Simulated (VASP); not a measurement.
# Zr2S3 in VASP: notebook, part 2 of 2

VASP 6.6.1. Earlier steps stand in the parts before.

### 4 Single point, PBE

File INCAR:

```
ALGO = Normal
EDIFF = 1E-6
ENCUT = 520
GGA = PE
ISIF = 2
ISMEAR = 0
LASPH = T
LCHARG = F
LREAL = F
LWAVE = F
NBANDS = 29
NELM = 100
PREC = Accurate
SIGMA = 0.1
```

File KPOINTS:

```
k-points
0
Gamma
  6 6 4
```

File POSCAR:

```
Zr2S3
1.0
    4.6036271602     -1.7273498606      0.0000968746
    4.6036271602      1.7273498606      0.0000968746
   -2.5314955392      0.0000000000      6.1965098946
Zr S
2 3
Direct
    0.3379814681      0.3379814681      0.4906007857
    0.1615424369      0.1615424369      0.8830932372
    0.4592203525      0.4592203525      0.9004644143
    0.6403367237      0.6403367237      0.5713901360
    0.8111458875      0.8111458875      0.1973248882
```

Potentials or basis: VASP PAW PBE potentials, release 64 (Zr_sv, S).

On the command line:

```sh
> cat potpaw_PBE.64/Zr_sv/POTCAR potpaw_PBE.64/S/POTCAR > POTCAR
> mpirun -np 1 vasp_std > vasp.out
```

OUTCAR:

```text
EDIFF = 1E-6
   ENCUT = 520
   GGA = PE
   ISIF = 2
   ISMEAR = 0
   LASPH = T
   LREAL = F
   NELM = 100
   PREC = Accurate

 ion  position               nearest neighbor table
   1  0.338  0.338  0.491-   3 2.54   5 2.56   5 2.56   4 2.63   4 2.71   4 2.71   2 3.57   2 3.58
                             2 3.58   2 3.77
   2  0.162  0.162  0.883-   3 2.58   3 2.58   4 2.66   4 2.66   5 2.67   5 2.67   3 2.70   1 3.57
                             1 3.58   1 3.58   1 3.77
   3  0.459  0.459  0.900-   1 2.54   2 2.58   2 2.58   2 2.70
   4  0.640  0.640  0.571-   1 2.63   2 2.66   2 2.66   1 2.71   1 2.71
   5  0.811  0.811  0.197-   1 2.56   1 2.56   2 2.67   2 2.67

  LATTYP: Found a base centered monoclinic cell.
 ALAT       =     9.2072543224
 B/A-ratio  =     0.3752149773
 C/A-ratio  =     0.7269994675
 COS(beta)  =    -0.3781730392

  Lattice vectors:

 A1 = (   4.6036271602,  -1.7273498606,   0.0000968746)
 A2 = (   4.6036271602,   1.7273498606,   0.0000968746)
 A3 = (  -2.5314955392,   0.0000000000,   6.1965098946)

Analysis of symmetry for initial positions (statically):
=====================================================================
 Subroutine PRICEL returns:
 Original cell was already a primitive cell.

 Routine SETGRP: Setting up the symmetry group for a
 base centered monoclinic supercell.

 Subroutine GETGRP returns: Found  2 space group operations
 (whereof  2 operations were pure point group operations)
 out of a pool of  4 trial point group operations.

The static configuration has the point symmetry C_1h.

Analysis of symmetry for dynamics (positions and initial velocities):
=====================================================================
 Subroutine PRICEL returns:
 Original cell was already a primitive cell.

 Routine SETGRP: Setting up the symmetry group for a
 base centered monoclinic supercell.

 Subroutine GETGRP returns: Found  2 space group operations
 (whereof  2 operations were pure point group operations)
[... 123 lines left out ...]
   ISMEAR =     0;   SIGMA  =   0.10  broadening in eV -4-tet -1-fermi 0-gaus
   EFERMI_NEDOS =   21; number of points for ismear=-14 and -15
   IALGO  =     38    algorithm
   IMIX   =      4    mixing-type and parameters
     AMIX     =   0.40;   BMIX     =  1.00
     AMIX_MAG =   1.60;   BMIX_MAG =  1.00
  volume/ion in A,a.u.               =      19.71       133.01
  Fermi-wavevector in a.u.,A,eV,Ry     =   1.231981  2.328107 20.650626  1.517778
  Thomas-Fermi vector in A             =   2.366770
   LORBIT       =      0    0 simple, 1 ext, 2 COOP (PROOUT), +10 PAW based schemes
   GGA     = PE    functional components
   LHFCALC =     F    Hartree Fock is set to
   AEXX    =    0.0000 exact exchange contribution
   IVDW    =     0    specifies the selected vdW correction
   LEPSILON=     F    determine dielectric tensor
   LRPA    =     F    only Hartree local field effects (RPA)
 non-spin polarized calculation
 Gauss-broadening in eV      SIGMA  =   0.10
  energy-cutoff  :      520.00
  volume of cell :       98.55
 maximum number of plane-waves:      2690
 NGX is ok and might be reduce to    40
   NGX = 19   NGY = 19   NGZ = 25

 number of electron      42.0000001 magnetization

 Free energy of the ion-electron system (eV)
  ---------------------------------------------------
  ext. energy  EPLUGINS =         0.00000000
  ---------------------------------------------------
  free energy    TOTEN  =       -37.30328648 eV

  energy without entropy =      -37.30013868  energy(sigma->0) =      -37.30171258

 E-fermi :   8.0232     XC(G=0): -10.5396

 val. band max:        7.9943064420   @ k =  -0.3333   0.3333   0.0000
 cond. band min:       8.0843617255   @ k =  -0.3333  -0.3333   0.2500
 fundamental gap:      0.0900552835
 Fermi energy:         8.0232248951

 k-point     1 :       0.0000    0.0000    0.0000
  band No.  band energies     occupation
      1     -41.6640      2.00000
      2     -41.5971      2.00000
      3     -19.8303      2.00000
      4     -19.7809      2.00000
      5     -19.6732      2.00000
      6     -19.6461      2.00000
[... 757 lines left out ...]
     28      11.5003      0.00000
     29      11.8881      0.00000

 [... further k-points ...]
[... 5 lines left out ...]
  --------------------------------------------------------------------------------------
  -------------------------------------------------------------------------------------
  Total       -0.0066203     -0.0275376     -0.0539506      0.0000000      0.0000000      0.0067886
  in kB       -0.1076291     -0.4476875     -0.8770927      0.0000000      0.0000000      0.1103642
  external PRESSURE =      -0.4774698 kB  Pullay stress =       0.0000000 kB

 VOLUME and BASIS-vectors are now :
 -----------------------------------------------------------------------------
  energy-cutoff  :      520.00
  volume of cell :       98.55
      direct lattice vectors                 reciprocal lattice vectors
     4.603627160 -1.727349861  0.000096875     0.108609078 -0.289460758  0.044370686
     4.603627160  1.727349861  0.000096875     0.108609078  0.289460758  0.044370686
    -2.531495539  0.000000000  6.196509895    -0.000003396  0.000000000  0.161379780

 POSITION                                       TOTAL-FORCE (eV/Angst)
 -----------------------------------------------------------------------------------
      1.86993      0.00000      3.04008         0.015575      0.000000      0.001227
     -0.74818      0.00000      5.47213        -0.003877      0.000000     -0.012496
      1.94864      0.00000      5.57983        -0.006279      0.000000      0.007762
      4.44927      0.00000      3.54075        -0.001070      0.000000     -0.000993
      6.96890      0.00000      1.22288        -0.004349      0.000000      0.004501
 -----------------------------------------------------------------------------------
    total drift:                                0.000165     -0.000000     -0.000042

  FREE ENERGIE OF THE ION-ELECTRON SYSTEM (eV)
  ---------------------------------------------------
  free  energy   TOTEN  =       -37.3032864753 eV

  energy  without entropy=      -37.3001386785  energy(sigma->0) =      -37.30171258
```

stdout:

```text
POSCAR found type information on POSCAR ZrS
 POSCAR found :  2 types and       5 ions
 scaLAPACK will be used
 LDA part: xc-table for (Slater+PW92), standard interpolation
 POSCAR, INCAR and KPOINTS ok, starting setup
 FFT: planning ... GRIDC
 FFT: planning ... GRID_SOFT
 FFT: planning ... GRID
 WAVECAR not read
 entering main loop
```

Run time: 3.4 min. Hardware: 1 thread of Intel Xeon Platinum 8259CL at 2.50GHz (Skylake/Cascade Lake), shared host; peak memory 0.31 GiB.

Results:

```yaml
Free_energy: -37.3033 eV
Pressure: 0.0 GPa
Largest_force: 0.016 eV/Å
Band_gap_on_the_k_mesh: zero (band 21 reaches 7.99 eV, above the bottom of band 22 at 7.80 eV)
```

Forces in eV/Å, atoms in the order of the input:
```
Zr   0.016  0.000  0.001
Zr  -0.004  0.000 -0.012
S   -0.006  0.000  0.008
S   -0.001  0.000 -0.001
S   -0.004  0.000  0.005
```

Levels at points of the mesh, in eV from the Fermi level:
```
           k point  band 18  band 19  band 20  band 21  band 22  band 23  band 24  band 25
(0.00, 0.00, 0.00)    -2.56    -2.42    -2.07    -0.97     0.41     1.05     1.46     2.01
(0.50, 0.00, 0.00)    -3.51    -2.89    -1.72    -0.78     0.83     1.71     2.40     2.50
(0.50, 0.50, 0.00)    -2.66    -2.24    -2.13    -1.14     0.71     1.03     1.57     1.67
(0.00, 0.00, 0.50)    -3.21    -2.85    -2.47    -1.12     0.83     1.74     1.98     2.38
(0.50, 0.00, 0.50)    -3.35    -3.14    -2.25    -0.20     0.71     2.21     2.35     2.63
(0.50, 0.50, 0.50)    -3.04    -2.16    -2.07    -0.66    -0.22     1.04     1.62     1.85
```

### 5 The runs side by side

```csv
cell,k mesh,gap on the mesh (eV),pressure (GPa),largest force (eV/Å)
"a = 4.916, b = 4.916, c = 6.690 Å, angles 110.7, 110.7, 41.2°, 5 atoms",12 × 12 × 6,none,0.0,0.01
"a = 4.905, b = 6.748, c = 3.466 Å, angles 75.2, 69.4, 67.9°, 5 atoms",4 × 4 × 4,none,0.0,0.01
"a = 4.917, b = 4.917, c = 6.694 Å, angles 110.7, 110.7, 41.1°, 5 atoms",6 × 6 × 4,none,0.0,0.02
```

Alike in all rows: task single point; level PBE; potentials or basis VASP PAW PBE potentials, release 64 (Zr_sv, S); no spin polarisation; cutoff (eV) 520; smearing gaussian 0.1 eV.

Caveats: some runs use coarse meshes.

Total energies depend on the potentials used, so only differences within one code and one set of settings carry meaning.
